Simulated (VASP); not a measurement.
Crystal: Ca.

```
CELL_PARAMETERS angstrom
0.00000 2.79420 2.79420
2.79420 0.00000 2.79420
2.79420 2.79420 0.00000
ATOMIC_POSITIONS crystal
Ca 0.00000 0.00000 0.00000
```

```yaml
Program: VASP 6.6.1
Task: relaxation of cell and atoms
Functional: LDA
Potentials_or_basis: VASP PAW LDA potentials, release 64 (Ca_sv)
Cutoff: 600 eV
k_mesh: 7 × 7 × 7
Occupations: fermi-dirac, width 0.05 eV
Spin: no spin polarisation
```

At the start: pressure -2.1 GPa; volume 43.63 Å³/atom.

**Question.** How do energy, volume and symmetry change on relaxing?

**Answer.** Over 4 steps the energy falls by 38.3 meV/atom and the volume is 38.18 Å³/atom (-12.5 %); space group Fm-3m (No. 225, to 0.1 Å) before and after.

The path:
| step | energy change (eV) | largest force (eV/Å) | pressure (GPa) | volume (Å³) |
| --- | --- | --- | --- | --- |
| 1 | 0.0000 | 0.0000 | -2.07 | 43.63 |
| 2 | -0.0327 | 0.0000 | -0.89 | 40.17 |
| 3 | -0.0383 | 0.0000 | -0.10 | 38.39 |
| 4 | -0.0383 | 0.0000 | 0.00 | 38.18 |

Final structure:
```
CELL_PARAMETERS angstrom
0.00000 2.67272 2.67272
2.67272 0.00000 2.67272
2.67272 2.67272 0.00000
ATOMIC_POSITIONS crystal
Ca 0.00000 0.00000 0.00000
```

Run time: a run of the LDA cell relaxation behind this took 12 s of wall time on one MPI rank of Intel Xeon 6975P-C (Granite Rapids). Command: `mpirun -np 1 vasp_std > vasp.out`. The host was shared with other jobs, which can slow a run.
